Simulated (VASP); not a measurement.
# BaY3Si (R-3m) in VASP: single point with PBE

Aim: the single point of BaY3Si with PBE.

Program: VASP 6.6.1. These are calculated values, not measurements. Logs are shortened: lines on timing, memory, paths and dates and some standing lists are left out, and cuts for length are marked.

**1. The cell of the first run**

The typed cell holds 10 atoms: a = 5.623 Å, b = 5.623 Å, c = 11.246 Å, α = 90.01°, β = 90.01°, γ = 90.01°.

**2. Single point, PBE**

INCAR reads:

```
SYSTEM = BaY3Si
  ALGO = All
  EDIFF = 1E-6
  ENCUT = 500
  GGA = PE
  GGA_COMPAT = .FALSE.
  ISEARCH = 1
  ISIF = 2
  ISMEAR = 0
  KPAR = 4
  LASPH = .TRUE.
  LCHARG = .FALSE.
  LREAL = .FALSE.
  LWAVE = .FALSE.
  NBANDS = 58
  NELM = 300
  PREC = Accurate
  SIGMA = 0.2
```

KPOINTS reads:

```
k-points
0
G
  4 4 2
  0 0 0
```

POSCAR reads:

```
BaY3Si
1.0
   -3.9763169451      2.2957276586      3.2460478269
    0.0000000000     -4.5914553172      3.2460478269
    7.9526338901      4.5914553172      6.4920956538
Ba Y Si
2 6 2
Direct
    1.0000000000      1.0000000000      0.5000000000
    0.0000000000      0.0000000000      0.0000000000
    0.5000000000      1.0000000000      0.2500000000
    0.5000000000      1.0000000000      0.7500000000
    0.5000000000      0.5000000000      0.5000000000
    0.5000000000      0.5000000000      0.0000000000
    1.0000000000      0.5000000000      0.2500000000
    1.0000000000      0.5000000000      0.7500000000
    0.5000000000      0.5000000000      0.2500000000
    0.5000000000      0.5000000000      0.7500000000
```

Potentials or basis: VASP PAW PBE potentials, release 64 (Ba_sv, Y_sv, Si).

Run with:

```
> cat potpaw_PBE.64/Ba_sv/POTCAR potpaw_PBE.64/Y_sv/POTCAR potpaw_PBE.64/Si/POTCAR > POTCAR
> mpirun -np 4 vasp_std > vasp.out
```

OUTCAR:

```text
SYSTEM = BaY3Si
   EDIFF = 1E-6
   ENCUT = 500
   GGA = PE
   ISIF = 2
   ISMEAR = 0
   LASPH = .TRUE.
   LREAL = .FALSE.
   NELM = 300
   PREC = Accurate

 ion  position               nearest neighbor table
   1  0.000  0.000  0.500-   4 3.98   3 3.98   7 3.98   8 3.98   5 3.98   5 3.98   7 3.98   8 3.98
                             5 3.98   5 3.98   3 3.98   4 3.98
   2  0.000  0.000  0.000-   3 3.98   4 3.98   8 3.98   7 3.98   6 3.98   6 3.98   7 3.98   8 3.98
                             6 3.98   6 3.98   3 3.98   4 3.98
   3  0.500  0.000  0.250-   9 2.81   9 2.81   1 3.98   2 3.98   5 3.98   6 3.98   7 3.98   7 3.98
                             6 3.98   5 3.98   7 3.98   7 3.98   1 3.98   2 3.98
   4  0.500  0.000  0.750-  10 2.81  10 2.81   2 3.98   1 3.98   6 3.98   5 3.98   8 3.98   8 3.98
                             6 3.98   5 3.98   8 3.98   8 3.98   1 3.98   2 3.98
   5  0.500  0.500  0.500-   9 2.81  10 2.81   8 3.98   7 3.98   3 3.98   4 3.98   1 3.98   1 3.98
                             3 3.98   4 3.98   1 3.98   1 3.98   8 3.98   7 3.98
   6  0.500  0.500  0.000-   9 2.81  10 2.81   7 3.98   8 3.98   4 3.98   3 3.98   2 3.98   2 3.98
                             3 3.98   4 3.98   2 3.98   2 3.98   8 3.98   7 3.98
   7  0.000  0.500  0.250-   9 2.81   9 2.81   6 3.98   5 3.98   1 3.98   2 3.98   3 3.98   3 3.98
                             2 3.98   1 3.98   3 3.98   3 3.98   5 3.98   6 3.98
   8  0.000  0.500  0.750-  10 2.81  10 2.81   5 3.98   6 3.98   2 3.98   1 3.98   4 3.98   4 3.98
                             2 3.98   1 3.98   4 3.98   4 3.98   5 3.98   6 3.98
   9  0.500  0.500  0.250-   3 2.81   3 2.81   6 2.81   5 2.81   7 2.81   7 2.81
  10  0.500  0.500  0.750-   4 2.81   4 2.81   6 2.81   5 2.81   8 2.81   8 2.81

  LATTYP: Found a base centered monoclinic cell.
 ALAT       =     7.9516518981
 B/A-ratio  =     1.0001234953
 C/A-ratio  =     1.7319795016
 COS(beta)  =    -0.5772314240

  Lattice vectors:

 A1 = (   3.9763169451,  -2.2957276586,  -3.2460478269)
 A2 = (   0.0000000000,   4.5914553172,  -3.2460478269)
 A3 = (   3.9763169450,   2.2957276586,  12.9841913076)

Analysis of symmetry for initial positions (statically):
=====================================================================
 Subroutine PRICEL returns following result:

  LATTYP: Found a trigonal (rhomboedric) cell.
 ALAT       =     5.6230141761
 COS(alpha) =    -0.0001234877

  Lattice vectors:

 A1 = (  -3.9763169451,   2.2957276586,   3.2460478269)
 A2 = (   0.0000000000,  -4.5914553172,   3.2460478269)
 A3 = (   3.9763169450,   2.2957276586,   3.2460478269)

   2 primitive cells build up your supercell.

 Routine SETGRP: Setting up the symmetry group for a
 base centered monoclinic supercell.

 Subroutine GETGRP returns: Found  4 space group operations
 (whereof  4 operations were pure point group operations)
 out of a pool of  4 trial point group operations.

The static configuration has the point symmetry C_2h.

Analysis of symmetry for dynamics (positions and initial velocities):
=====================================================================
 Subroutine PRICEL returns following result:

  LATTYP: Found a trigonal (rhomboedric) cell.
 ALAT       =     5.6230141761
 COS(alpha) =    -0.0001234877

  Lattice vectors:

 A1 = (  -3.9763169451,   2.2957276586,   3.2460478269)
 A2 = (   0.0000000000,  -4.5914553172,   3.2460478269)
 A3 = (   3.9763169450,   2.2957276586,   3.2460478269)

   2 primitive cells build up your supercell.

 Routine SETGRP: Setting up the symmetry group for a
 base centered monoclinic supercell.

 Subroutine GETGRP returns: Found  4 space group operations
 (whereof  4 operations were pure point group operations)
 out of a pool of  4 trial point group operations.

The dynamic configuration has the point symmetry C_2h.

 Subroutine INISYM returns: Found  4 space group operations
 (whereof  4 operations are pure point group operations),
 and found     2 'primitive' translations

----------------------------------------------------------------------------------------

                                     Primitive cell

  volume of cell :     177.7901

  direct lattice vectors                    reciprocal lattice vectors
    -3.976316945  2.295727659  3.246047827    -0.125744503  0.072598623  0.102688978
     0.000000000 -4.591455317  3.246047827     0.000000000 -0.145197246  0.102688978
[... 57 lines left out ...]
|                                                                             |
 -----------------------------------------------------------------------------

 Subroutine IBZKPT returns following result:
 ===========================================

 Found     14 irreducible k-points:

 Following reciprocal coordinates:
            Coordinates               Weight
  0.000000  0.000000  0.000000      1.000000
  0.250000 -0.000000  0.000000      4.000000
  0.500000 -0.000000  0.000000      2.000000
  0.250000  0.250000  0.000000      2.000000
  0.500000  0.250000  0.000000      4.000000
 -0.250000  0.250000 -0.000000      2.000000
  0.500000  0.500000  0.000000      1.000000
  0.000000 -0.000000  0.500000      1.000000
  0.250000  0.000000  0.500000      4.000000
  0.500000 -0.000000  0.500000      2.000000
  0.250000  0.250000  0.500000      2.000000
  0.500000  0.250000  0.500000      4.000000
 -0.250000  0.250000  0.500000      2.000000
  0.500000  0.500000  0.500000      1.000000
   k-points           NKPTS =     14   k-points in BZ     NKDIM =     14   number of bands    NBANDS=     58
   number of dos      NEDOS =    301   number of ions     NIONS =     10
   total plane-waves  NPLWV = 148176
   dimension x,y,z NGX =    42 NGY =   42 NGZ =   84
   dimension x,y,z NGXF=    84 NGYF=   84 NGZF=  168
   ions per type =               2   6   2
   NGX,Y,Z   is equivalent  to a cutoff of  12.42, 12.42, 12.42 a.u.
   NGXF,Y,Z  is equivalent  to a cutoff of  24.83, 24.83, 24.83 a.u.
 SYSTEM =  BaY3Si
   PREC   = accura    normal or accurate (medium, high low for compatibility)
   ISTART =      0    job   : 0-new  1-cont  2-samecut
   ICHARG =      2    charge: 1-file 2-atom 10-const
   ISPIN  =      1    spin polarized calculation?
   LNONCOLLINEAR =      F non collinear calculations
   LSORBIT =      F    spin-orbit coupling
   LASPH  =      T    aspherical Exc in radial PAW
   ENCUT  =  500.0 eV  36.75 Ry    6.06 a.u.  10.25 10.25 20.50*2*pi/ulx,y,z
   NELM   =    300;   NELMIN=  2; NELMDL= -5     # of ELM steps
   EDIFF  = 0.1E-05   stopping-criterion for ELM
   LREAL  =      F    real-space projection
   EDIFFG = 0.1E-04   stopping-criterion for IOM
   NSW    =      0    number of steps for IOM
   IBRION =     -1    ionic relax: 0-MD 1-quasi-New 2-CG
   NFREE  =      0    steps in history (QN), initial steepest desc. (CG)
   ISIF   =      2    stress and relaxation
   ISYM   =      2    0-nonsym 1-usesym 2-fastsym
   POTIM  = 0.5000    time-step for ionic-motion
   TEBEG  =    0.0;   TEEND  =   0.0 temperature during run
   PSTRESS=    0.0 pullay stress
   NELECT =      94.0000    total number of electrons
   NUPDOWN=      -1.0000    fix difference up-down
   EMIN   =  10.00;   EMAX   =-10.00  energy-range for DOS
   EFERMI =   0.00;   METHOD = LEGACY
   ISMEAR =     0;   SIGMA  =   0.20  broadening in eV -4-tet -1-fermi 0-gaus
   EFERMI_NEDOS =   21; number of points for ismear=-14 and -15
   IALGO  =     58    algorithm
   IMIX   =      4    mixing-type and parameters
     AMIX     =   0.40;   BMIX     =  1.00
     AMIX_MAG =   1.60;   BMIX_MAG =  1.00
  volume/ion in A,a.u.               =      35.56       239.96
  Fermi-wavevector in a.u.,A,eV,Ry     =   1.050683  1.985503 15.019938  1.103934
  Thomas-Fermi vector in A             =   2.185696
   LORBIT       =      0    0 simple, 1 ext, 2 COOP (PROOUT), +10 PAW based schemes
   GGA     = PE    functional components
   LHFCALC =     F    Hartree Fock is set to
   AEXX    =    0.0000 exact exchange contribution
   IVDW    =     0    specifies the selected vdW correction
   LEPSILON=     F    determine dielectric tensor
   LRPA    =     F    only Hartree local field effects (RPA)
 non-spin polarized calculation
 Gauss-broadening in eV      SIGMA  =   0.20
  energy-cutoff  :      500.00
  volume of cell :      355.58
 maximum number of plane-waves:      9132
 NGX is ok and might be reduce to    42

 number of electron      94.0000006 magnetization

 Free energy of the ion-electron system (eV)
  ---------------------------------------------------
  ext. energy  EPLUGINS =         0.00000000
  ---------------------------------------------------
  free energy    TOTEN  =       -54.01946344 eV

  energy without entropy =      -53.63841116  energy(sigma->0) =      -53.82893730

 E-fermi :   2.9312     XC(G=0):  -8.8402

 val. band max:        2.9217637140   @ k =   0.5000   0.2500   0.0000
 cond. band min:       2.9634618288   @ k =   0.5000   0.2500   0.5000
 fundamental gap:      0.0416981147
 Fermi energy:         2.9311818702

 k-point     1 :       0.0000    0.0000    0.0000
  band No.  band energies     occupation
      1     -40.1400      2.00000
      2     -40.1342      2.00000
      3     -40.1283      2.00000
      4     -40.1227      2.00000
      5     -40.1226      2.00000
      6     -40.1226      2.00000
[... 843 lines left out ...]
     57       4.1259      0.00000
     58       4.3915      0.00000

------------------------ aborting loop because EDIFF is reached ----------------------------------------

  FORCE on cell =-STRESS in cart. coord.  units (eV):
  Direction    XX          YY          ZZ          XY          YZ          ZX
  --------------------------------------------------------------------------------------
  -------------------------------------------------------------------------------------
  Total        0.2890314      0.2890976      0.2945339     -0.0000573     -0.0000865     -0.0001498
  in kB        1.3023213      1.3026193      1.3271142     -0.0002580     -0.0003898     -0.0006748
  external PRESSURE =       1.3106849 kB  Pullay stress =       0.0000000 kB

 VOLUME and BASIS-vectors are now :
 -----------------------------------------------------------------------------
  energy-cutoff  :      500.00
  volume of cell :      355.58
      direct lattice vectors                 reciprocal lattice vectors
    -3.976316945  2.295727659  3.246047827    -0.125744503  0.072598623  0.102688978
     0.000000000 -4.591455317  3.246047827     0.000000000 -0.145197246  0.102688978
     7.952633890  4.591455317  6.492095654     0.062872252  0.036299311  0.051344489

 POSITION                                       TOTAL-FORCE (eV/Angst)
 -----------------------------------------------------------------------------------
      3.97632      2.29573      3.24605         0.000000     -0.000000     -0.000000
      0.00000      0.00000      0.00000         0.000000     -0.000000     -0.000000
     -0.00000      2.29573      3.24605        -0.000000      0.000000     -0.000000
      3.97632      4.59146      6.49210         0.000000      0.000000     -0.000000
      1.98816      1.14786      6.49210        -0.000000     -0.000000      0.000000
     -1.98816     -1.14786      3.24605        -0.000000      0.000000      0.000000
      1.98816     -1.14786      3.24605         0.000000     -0.000000     -0.000000
      5.96448      1.14786      6.49210        -0.000000     -0.000000     -0.000000
     -0.00000      0.00000      4.86907         0.000000     -0.000000     -0.000000
      3.97632      2.29573      8.11512         0.000000     -0.000000     -0.000000
 -----------------------------------------------------------------------------------
    total drift:                               -0.000000      0.000000     -0.000000

  FREE ENERGIE OF THE ION-ELECTRON SYSTEM (eV)
  ---------------------------------------------------
  free  energy   TOTEN  =       -54.0194634362 eV

  energy  without entropy=      -53.6384151827  energy(sigma->0) =      -53.82893931
```

It took 4 min on 4 MPI ranks of AMD EPYC 7R13 (Zen 3), shared host; peak memory 0.73 GiB.

Results:

| Property | Result |
| --- | --- |
| Free energy | -54.0195 eV |
| Pressure | 0.1 GPa |
| Band gap on the k mesh | zero (bands 47 and 48 overlap by 0.88 eV) |

Caveat: spin-orbit coupling is left out, which moves the levels of the heavy elements.

The gap in the log of VASP goes by the Fermi energy; the results here count the filled bands.